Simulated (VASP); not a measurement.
Here is a VASP 6.6.1 calculation.

INCAR

```
ALGO = Normal
EDIFF = 1E-6
ENCUT = 520
GGA = PE
GGA_COMPAT = F
ISIF = 2
ISMEAR = -1
ISPIN = 2
LASPH = T
LCHARG = T
LELF = T
LORBIT = 11
LREAL = F
LVHAR = T
LWAVE = F
MAGMOM = 0 0 0 0 0 0 0 0 0 0 0 0 0 0 0 0 0 0 0 0 0 0 0 0 0.13
NBANDS = 88
NELM = 200
PREC = Accurate
SIGMA = 0.02
```

KPOINTS

```
k-points
0
Gamma
  1 1 1
```

The input POSCAR:

```
Si8BO16
1.0
   -3.0730090000      3.5375600000      6.0459070000
    3.3790160000     -3.2603180000      6.0459070000
    3.2383750000      6.7978770000      0.0000000000
Si O B
8 16 1
Direct
    0.3834156139      0.4641164437      0.1041518487
    0.3316468804      0.0985780635      0.0459665711
    0.6822437355      0.1633365885      0.0884468887
    0.9387571766      0.2183396824      0.3278298444
    0.8450844419      1.0548124636      0.6356965775
    0.7834763941      0.6294795115      0.4979067184
    0.0999743428      0.6686944442      0.5399908378
    0.3796398111      0.6954346153      0.8004174515
    0.3677314648      0.6405208951     -0.0018491533
    0.5249222618      0.0497971310      0.1007682966
    0.6056974521      0.3857666905      0.1044048025
    0.8414181098      0.1102670550      0.1966700215
    0.1672906012      0.1174640271      0.2298908237
    0.8735662107      0.4424811582      0.3091754088
    0.2992384343      0.2924841973     -0.0018362236
    0.2176658590      0.5479595467      0.3122322362
    0.9085367869      0.2163233871      0.5503011656
   -0.0696664776      0.6013650300      0.6209571866
    0.0503829503      0.8754665541      0.5379277464
    0.2086280707      0.6556922042      0.7099614745
    0.5873923689      0.6119975655      0.6254409914
    0.3802482535      0.9145781472      0.8569829351
    0.6818310450      1.0155817666      0.5427431656
    0.7864410708      0.1118526012      0.8573401041
    0.7083150895     -0.1336122368      0.4029602906
```

Potentials or basis: VASP PAW PBE potentials, release 64 (Si, O, B).

The run is started by

```bash
$ cat potpaw_PBE.64/Si/POTCAR potpaw_PBE.64/O/POTCAR potpaw_PBE.64/B/POTCAR > POTCAR
$ mpirun -np 1 vasp_gam > vasp.out
```

Q: What does it give for the site moments?

A: Si +0.00, -0.00, +0.01, +0.08 (each value once); O +0.00, +0.01, -0.00, +0.02, +0.05 (each value once); B +0.35 μB.

Q: Estimate the net moment.

A: 1.00 μB per cell.

Q: Predict the largest force.

A: 6.044 eV/Å.

Q: What does it give for the pressure?

A: 2.5 GPa.

Stress tensor (GPa, compression positive):
```
 2.57 -2.24  0.28
-2.24  0.59 -1.60
 0.28 -1.60  4.49
```

Caveat: the k points lie up to 0.89 Å⁻¹ apart, too coarse for converged energies, forces and pressures.

Cost: the PBE single point behind this (25 atoms in its input) took 3.2 min on one MPI rank of Intel Xeon 8481C. The host was shared with other jobs.
